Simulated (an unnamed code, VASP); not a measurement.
**GaSn4S3 in VASP and in the unnamed code**

```
Ga Sn S
1.0
     4.09576    0.00000    0.00000
     0.00000    4.09576    0.00000
     0.00000    0.00000   24.77048
Ga Sn S
2 8 6
Direct
  0.00000 0.50000 0.05026
  0.50000 0.00000 0.94974
  0.00000 0.50000 0.44164
  0.00000 0.50000 0.18391
  0.00000 0.50000 0.93313
  0.00000 0.50000 0.69812
  0.50000 0.00000 0.81609
  0.50000 0.00000 0.55836
  0.50000 0.00000 0.30188
  0.50000 0.00000 0.06687
  0.00000 0.50000 0.29034
  0.00000 0.50000 0.80424
  0.00000 0.50000 0.54674
  0.50000 0.00000 0.70966
  0.50000 0.00000 0.19576
  0.50000 0.00000 0.45326
```

Alike in both runs: functional PBE; k mesh 4 × 4 × 1; occupations gaussian, width 0.2 eV; no spin polarisation.

The unnamed code relaxed the structure, and its values are those at the end. VASP's run is a single point on that final structure, the one shown.

|  | VASP | unnamed code |
| --- | --- | --- |
| version | VASP 6.6.1 | unnamed code |
| potentials or method | VASP PAW PBE potentials, release 64 (Ga_d, Sn_d, S) | scalar-relativistic, plane waves, PAW |
| plane-wave cutoff (eV) | 520 | 420 |
| valence electrons in the cell | 174 | 174 |

|  | VASP | unnamed code | unnamed code less VASP |
| --- | --- | --- | --- |
| gap on the k mesh at the Fermi level (eV) | none | none | - |
| pressure (GPa) | -0.1 | -0.1 | +0.02 |
| rms of the force components (eV/Å) | 0.014 | 0.013 | -0.0015 |

A gap of «none» marks a metal or a gap that the smearing closes. The functional is the same, so the differences come from potentials, cutoffs and numerics.

The k mesh is coarse, so the values compare programs but aren't converged.

Run times:

- unnamed code: 119 s of wall time on 1 thread of an Intel Xeon 6975P-C (Granite Rapids), started by `dft run input.yaml --threads 1 --pin off --max-ram 2560MiB --backend cpu --events-out ev --progress --plain --runs-dir out`.

Each run was timed once on a host shared with other jobs, which can slow it. The unnamed code's time covers its whole relaxation, of 9 steps. The unnamed code was a development build. These times show the scale of the cost.
